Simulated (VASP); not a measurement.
# PbS (Fm-3m) in VASP: single point with r2SCAN

Aim: the single point of PbS with r2SCAN.

Program: VASP 6.6.1. These are calculated values, not measurements. Logs are shortened: lines on timing, memory, paths and dates and some standing lists are left out, and cuts for length are marked.

### 1 The cell of the first run

It takes space group Fm-3m (No. 225, cubic). The conventional cell has a = 6.009 Å, b = 6.009 Å, c = 6.009 Å, α = 90.00°, β = 90.00°, γ = 90.00°. Within 4.0 Å of Pb (site symmetry m-3m) lie 6 S at 3.00 Å. Within 4.0 Å of S (site symmetry m-3m) lie 6 Pb at 3.00 Å.

### 2 Single point, r2SCAN

POSCAR

```
PbS
1.0
    0.0000000000      3.0044370250      3.0044370250
    3.0044370250      0.0000000000      3.0044370250
    3.0044370250      3.0044370250      0.0000000000
Pb S
1 1
Direct
    0.0000000000      0.0000000000      0.0000000000
    0.5000000000      0.5000000000      0.5000000000
```

INCAR.step1

```
SYSTEM = PbS
ALGO = Normal
EDIFF = 1E-5
ENCUT = 550
GGA = PE
GGA_COMPAT = .False.
ISMEAR = 0
LASPH = .True.
LCHARG = .False.
LREAL = .False.
LWAVE = .True.
NBANDS = 17
NELM = 120
PREC = Accurate
SIGMA = 0.02
```

INCAR.step2

```
SYSTEM = PbS
ALGO = Normal
EDIFF = 1E-6
ENCUT = 550
GGA_COMPAT = .False.
ISIF = 2
ISMEAR = 0
ISTART = 1
LASPH = .True.
LCHARG = .False.
LMIXTAU = .True.
LREAL = .False.
LWAVE = .False.
METAGGA = R2SCAN
NBANDS = 17
NELM = 120
PREC = Accurate
SIGMA = 0.02
```

KPOINTS

```
k-points
0
Gamma
  10 10 10
  0 0 0
```

Potentials or basis: VASP PAW PBE potentials, release 64 (Pb_d, S).

The run is started by

```sh
$ cat potpaw_PBE.64/Pb_d/POTCAR potpaw_PBE.64/S/POTCAR > POTCAR
$ cp INCAR.step1 INCAR
$ mpirun -np 1 vasp_std > vasp.out
$ cp INCAR.step2 INCAR
$ mpirun -np 1 vasp_std > vasp.out
```

OUTCAR:

```text
SYSTEM = PbS
   EDIFF = 1E-6
   ENCUT = 550
   ISIF = 2
   ISMEAR = 0
   ISTART = 1
   LASPH = .True.
   LREAL = .False.
   METAGGA = R2SCAN
   NELM = 120
   PREC = Accurate

 ion  position               nearest neighbor table
   1  0.000  0.000  0.000-   2 3.00   2 3.00   2 3.00   2 3.00   2 3.00   2 3.00
   2  0.500  0.500  0.500-   1 3.00   1 3.00   1 3.00   1 3.00   1 3.00   1 3.00

  LATTYP: Found a face centered cubic cell.
 ALAT       =     6.0088740500

  Lattice vectors:

 A1 = (   0.0000000000,   3.0044370250,   3.0044370250)
 A2 = (   3.0044370250,   0.0000000000,   3.0044370250)
 A3 = (   3.0044370250,   3.0044370250,   0.0000000000)

Analysis of symmetry for initial positions (statically):
=====================================================================
 Subroutine PRICEL returns:
 Original cell was already a primitive cell.

 Routine SETGRP: Setting up the symmetry group for a
 face centered cubic supercell.

 Subroutine GETGRP returns: Found 48 space group operations
 (whereof 48 operations were pure point group operations)
 out of a pool of 48 trial point group operations.

The static configuration has the point symmetry O_h .

Analysis of symmetry for dynamics (positions and initial velocities):
=====================================================================
 Subroutine PRICEL returns:
 Original cell was already a primitive cell.

 Routine SETGRP: Setting up the symmetry group for a
 face centered cubic supercell.

 Subroutine GETGRP returns: Found 48 space group operations
 (whereof 48 operations were pure point group operations)
 out of a pool of 48 trial point group operations.

The dynamic configuration has the point symmetry O_h .

 Subroutine INISYM returns: Found 48 space group operations
 (whereof 48 operations are pure point group operations),
 and found     1 'primitive' translations

----------------------------------------------------------------------------------------

                                     Primitive cell

  volume of cell :      54.2400

  direct lattice vectors                    reciprocal lattice vectors
     0.000000000  3.004437025  3.004437025    -0.166420529  0.166420529  0.166420529
     3.004437025  0.000000000  3.004437025     0.166420529 -0.166420529  0.166420529
     3.004437025  3.004437025  0.000000000     0.166420529  0.166420529 -0.166420529

  length of vectors
     4.248915588  4.248915588  4.248915588     0.288248812  0.288248812  0.288248812

  position of ions in fractional coordinates (direct lattice)
     0.000000000  0.000000000  0.000000000
     0.500000000  0.500000000  0.500000000

  ion indices of the primitive-cell ions
   primitive index   ion index
                 1           1
                 2           2

----------------------------------------------------------------------------------------

 KPOINTS: k-points

Automatic generation of k-mesh.
 Grid dimensions read from file:
 generate k-points for:   10   10   10

 Generating k-lattice:

  Cartesian coordinates                     Fractional coordinates (reciprocal lattice)
    -0.016642053  0.016642053  0.016642053     0.100000000  0.000000000  0.000000000
     0.016642053 -0.016642053  0.016642053     0.000000000  0.100000000  0.000000000
     0.016642053  0.016642053 -0.016642053     0.000000000  0.000000000  0.100000000

  Length of vectors
     0.028824881  0.028824881  0.028824881

  Shift w.r.t. Gamma in fractional coordinates (k-lattice)
     0.000000000  0.000000000  0.000000000

 Subroutine IBZKPT returns following result:
 ===========================================

 Found     47 irreducible k-points:

 Following reciprocal coordinates:
            Coordinates               Weight
  0.000000  0.000000  0.000000      1.000000
  0.100000  0.000000  0.000000      8.000000
  0.200000  0.000000  0.000000      8.000000
  0.300000  0.000000  0.000000      8.000000
  0.400000  0.000000  0.000000      8.000000
  0.500000  0.000000  0.000000      4.000000
[... 16 lines left out ...]
  0.300000  0.300000  0.000000      6.000000
  0.400000  0.300000  0.000000     24.000000
 [... further k-points ...]
   k-points           NKPTS =     47   k-points in BZ     NKDIM =     47   number of bands    NBANDS=     17
   number of dos      NEDOS =    301   number of ions     NIONS =      2
   total plane-waves  NPLWV =  32768
   dimension x,y,z NGX =    32 NGY =   32 NGZ =   32
   dimension x,y,z NGXF=    64 NGYF=   64 NGZF=   64
   ions per type =               1   1
   NGX,Y,Z   is equivalent  to a cutoff of  12.52, 12.52, 12.52 a.u.
   NGXF,Y,Z  is equivalent  to a cutoff of  25.04, 25.04, 25.04 a.u.
 SYSTEM =  PbS
   PREC   = accura    normal or accurate (medium, high low for compatibility)
   ISTART =      1    job   : 0-new  1-cont  2-samecut
   ICHARG =      0    charge: 1-file 2-atom 10-const
   ISPIN  =      1    spin polarized calculation?
   LNONCOLLINEAR =      F non collinear calculations
   LSORBIT =      F    spin-orbit coupling
   LASPH  =      T    aspherical Exc in radial PAW
   ENCUT  =  550.0 eV  40.42 Ry    6.36 a.u.   8.12  8.12  8.12*2*pi/ulx,y,z
   NELM   =    120;   NELMIN=  2; NELMDL=  0     # of ELM steps
   EDIFF  = 0.1E-05   stopping-criterion for ELM
   LREAL  =      F    real-space projection
   EDIFFG = 0.1E-04   stopping-criterion for IOM
   NSW    =      0    number of steps for IOM
   IBRION =     -1    ionic relax: 0-MD 1-quasi-New 2-CG
   NFREE  =      0    steps in history (QN), initial steepest desc. (CG)
   ISIF   =      2    stress and relaxation
   ISYM   =      2    0-nonsym 1-usesym 2-fastsym
   POTIM  = 0.5000    time-step for ionic-motion
   TEBEG  =    0.0;   TEEND  =   0.0 temperature during run
   PSTRESS=    0.0 pullay stress
   NELECT =      20.0000    total number of electrons
   NUPDOWN=      -1.0000    fix difference up-down
   EMIN   =  10.00;   EMAX   =-10.00  energy-range for DOS
   EFERMI =   0.00;   METHOD = LEGACY
   ISMEAR =     0;   SIGMA  =   0.02  broadening in eV -4-tet -1-fermi 0-gaus
   EFERMI_NEDOS =   21; number of points for ismear=-14 and -15
   IALGO  =     38    algorithm
   IMIX   =      4    mixing-type and parameters
     AMIX     =   0.40;   BMIX     =  1.00
     AMIX_MAG =   1.60;   BMIX_MAG =  1.00
  volume/ion in A,a.u.               =      27.12       183.01
  Fermi-wavevector in a.u.,A,eV,Ry     =   1.173938  2.218421 18.750594  1.378130
  Thomas-Fermi vector in A             =   2.310343
   LORBIT       =      0    0 simple, 1 ext, 2 COOP (PROOUT), +10 PAW based schemes
   METAGGA = R2SCAN    functional components
   LHFCALC =     F    Hartree Fock is set to
   AEXX    =    0.0000 exact exchange contribution
   IVDW    =     0    specifies the selected vdW correction
   LEPSILON=     F    determine dielectric tensor
   LRPA    =     F    only Hartree local field effects (RPA)
 non-spin polarized calculation
 Gauss-broadening in eV      SIGMA  =   0.02
  energy-cutoff  :      550.00
  volume of cell :       54.24
 maximum number of plane-waves:      1639
   NGX = 17   NGY = 17   NGZ = 17

 number of electron      20.0000003 magnetization

 Free energy of the ion-electron system (eV)
  ---------------------------------------------------
  ext. energy  EPLUGINS =         0.00000000
  ---------------------------------------------------
  free energy    TOTEN  =       -65.60935838 eV

  energy without entropy =      -65.60935838  energy(sigma->0) =      -65.60935838

 E-fermi :   5.2884     XC(G=0): -10.0595

 val. band max:        5.1535177166   @ k =   0.5000   0.0000   0.0000
 cond. band min:       5.9162175598   @ k =   0.5000   0.0000   0.0000
 fundamental gap:      0.7626998432
 Fermi energy:         5.2883827239

 k-point     1 :       0.0000    0.0000    0.0000
  band No.  band energies     occupation
      1     -12.1998      2.00000
      2     -12.1998      2.00000
      3     -12.1998      2.00000
      4     -12.1826      2.00000
      5     -12.1826      2.00000
      6      -8.6652      2.00000
[... 9 lines left out ...]
     16      12.4278      0.00000
     17      14.3488      0.00000

 k-point     2 :       0.1000    0.0000    0.0000
  band No.  band energies     occupation
      1     -12.1993      2.00000
      2     -12.1977      2.00000
      3     -12.1977      2.00000
      4     -12.1836      2.00000
      5     -12.1836      2.00000
      6      -8.5830      2.00000
[... 9 lines left out ...]
     16      12.6742      0.00000
     17      15.1784      0.00000

 k-point     3 :       0.2000    0.0000    0.0000
  band No.  band energies     occupation
      1     -12.1983      2.00000
      2     -12.1981      2.00000
      3     -12.1981      2.00000
      4     -12.1803      2.00000
      5     -12.1803      2.00000
      6      -8.3488      2.00000
[... 9 lines left out ...]
     16      13.2593      0.00000
     17      16.6738      0.00000

 k-point     4 :       0.3000    0.0000    0.0000
  band No.  band energies     occupation
      1     -12.2049      2.00000
      2     -12.2049      2.00000
      3     -12.1972      2.00000
      4     -12.1700      2.00000
      5     -12.1700      2.00000
      6      -8.0073      2.00000
[... 9 lines left out ...]
     16      14.1240      0.00000
     17      17.9094      0.00000
[... 343 lines left out ...]
      1     -12.2107      2.00000
      2     -12.1989      2.00000
      3     -12.1939      2.00000
      4     -12.1806      2.00000
      5     -12.1694      2.00000
      6      -7.8839      2.00000
[... 9 lines left out ...]
     16      15.5638      0.00000
     17      15.9550      0.00000

 k-point    23 :       0.3000    0.3000    0.0000
  band No.  band energies     occupation
      1     -12.2593      2.00000
      2     -12.2137      2.00000
      3     -12.1681      2.00000
      4     -12.1663      2.00000
      5     -12.1663      2.00000
      6      -7.7611      2.00000
[... 9 lines left out ...]
     16      16.1474      0.00000
     17      16.5707      0.00000

 k-point    24 :       0.4000    0.3000    0.0000
  band No.  band energies     occupation
      1     -12.2781      2.00000
      2     -12.2136      2.00000
      3     -12.1713      2.00000
      4     -12.1607      2.00000
      5     -12.1560      2.00000
      6      -7.4926      2.00000
[... 9 lines left out ...]
     16      16.6816      0.00000
     17      17.3407      0.00000

 [... further k-points ...]
[... 5 lines left out ...]
  --------------------------------------------------------------------------------------
  -------------------------------------------------------------------------------------
  Total       -0.3286235     -0.3286235     -0.3286235      0.0000000     -0.0000000     -0.0000000
  in kB       -9.7071091     -9.7071091     -9.7071091      0.0000000     -0.0000000     -0.0000000
  external PRESSURE =      -9.7071091 kB  Pullay stress =       0.0000000 kB

 VOLUME and BASIS-vectors are now :
 -----------------------------------------------------------------------------
  energy-cutoff  :      550.00
  volume of cell :       54.24
      direct lattice vectors                 reciprocal lattice vectors
     0.000000000  3.004437025  3.004437025    -0.166420529  0.166420529  0.166420529
     3.004437025  0.000000000  3.004437025     0.166420529 -0.166420529  0.166420529
     3.004437025  3.004437025  0.000000000     0.166420529  0.166420529 -0.166420529

 POSITION                                       TOTAL-FORCE (eV/Angst)
 -----------------------------------------------------------------------------------
      0.00000      0.00000      0.00000         0.000000     -0.000000     -0.000000
      3.00444      3.00444      3.00444         0.000000      0.000000      0.000000
 -----------------------------------------------------------------------------------
    total drift:                                0.000000     -0.000000     -0.000000

  FREE ENERGIE OF THE ION-ELECTRON SYSTEM (eV)
  ---------------------------------------------------
  free  energy   TOTEN  =       -65.6093583752 eV

  energy  without entropy=      -65.6093583752  energy(sigma->0) =      -65.60935838
```

Run time: 97 s. Hardware: 1 thread of Intel Xeon 8481C, shared host; peak memory 0.21 GiB.

What came out:

| Quantity | Value |
| --- | --- |
| Free energy | -65.6094 eV |
| Pressure | -1.0 GPa |
| Band gap on the k mesh | 0.76 eV |

Caveat: the PAW data sets were made with another functional, which shifts forces and pressure a little; spin-orbit coupling is left out, which moves the levels of the heavy elements.
